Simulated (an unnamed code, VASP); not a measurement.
One calculation of HfN, two programs

Contents of POSCAR:

```
HfN
1.0
    0.0000000000      2.2138200000      2.2590000000
    2.2138200000      0.0000000000      2.2590000000
    2.2138200000      2.2138200000      0.0000000000
Hf N
1 1
Direct
    0.0000000000      0.0000000000      0.0000000000
    0.5000000000      0.5000000000      0.5000000000
```

The input INCAR.step1:

```
SYSTEM = HfN
PREC = Accurate
ENCUT = 520
ISMEAR = 0
SIGMA = 0.15
LREAL = .False.
LASPH = .True.
NELM = 60
NBANDS = 14
GGA = PE
ALGO = Normal
EDIFF = 1E-4
LWAVE = .True.
LCHARG = .False.
```

The input INCAR.step2:

```
SYSTEM = HfN
PREC = Accurate
ENCUT = 520
EDIFF = 1E-6
ISMEAR = 0
SIGMA = 0.15
LREAL = .False.
LASPH = .True.
NELM = 60
ALGO = Normal
ISIF = 2
LWAVE = .False.
LCHARG = .True.
METAGGA = R2SCAN
LMIXTAU = .True.
LELF = .True.
LVHAR = .True.
NBANDS = 14
ISTART = 1
```

The input KPOINTS:

```
Automatic mesh
0
Gamma
  18 18 18
  0 0 0
```

Input for the unnamed code:

```yaml
crystal:
  lattice:
    - [0.0, 2.21382, 2.259]
    - [2.21382, 0.0, 2.259]
    - [2.21382, 2.21382, 0.0]
  atoms:
    - { symbol: Hf, position: [0.0, 0.0, 0.0] }
    - { symbol: "N", position: [0.5, 0.5, 0.5] }
basis:
  ecutwfc: 500
kpoints:
  mp_grid: { grid: [18, 18, 18] }
hamiltonian:
  xc: r2scan
scf:
  occupations: { method: gaussian, width: 0.15 }
output:
  forces: true
  stress: true
  eigenvalues: true
  write_density: true
  write_potential: true
  elf: true
  volumetric_format: npy
```

Change from the starting cell: strain -0.0200 x Voigt [1, 1, 0, 0, 0, 0], atoms carried along.

Alike in both runs: task single point; functional r2SCAN; k mesh 18 × 18 × 18; occupations gaussian, width 0.15 eV; no spin polarisation.

|  | VASP | unnamed code |
| --- | --- | --- |
| version | VASP 6.6.1 | unnamed code |
| potentials or method | VASP PAW PBE potentials, release 64 (Hf_pv, N) | scalar-relativistic, plane waves, PAW |
| plane-wave cutoff (eV) | 520 | 500 |
| valence electrons in the cell | 15 | 31 |

```tsv
	VASP	unnamed code	unnamed code less VASP
gap on the k mesh at the Fermi level (eV)	none	none	-
pressure (GPa)	11.6	14.4	+2.76
traceless stress, the component that is largest in VASP (GPa)	-7.68	-7.78	-0.096
```

VASP's potentials were made for PBE, not for r2SCAN. A gap of «none» marks a metal or a gap that the smearing closes. VASP's potentials hold 15 valence electrons a cell and the unnamed code's 31, so a difference there can come from the potentials and not from the codes.

Neither program's run includes spin-orbit coupling.

Time and hardware:

- unnamed code: 52 s of wall time on 1 thread of an Intel Xeon at 2.5 GHz (Skylake/Cascade Lake), started by `dft run input.yaml --threads 1 --pin off --max-ram 2560MiB --backend cpu --events-out ev --progress --plain --runs-dir out`.

Each run was timed once on a shared host, so it is rough. A run may also have computed things that aren't shown. The unnamed code was a development build.
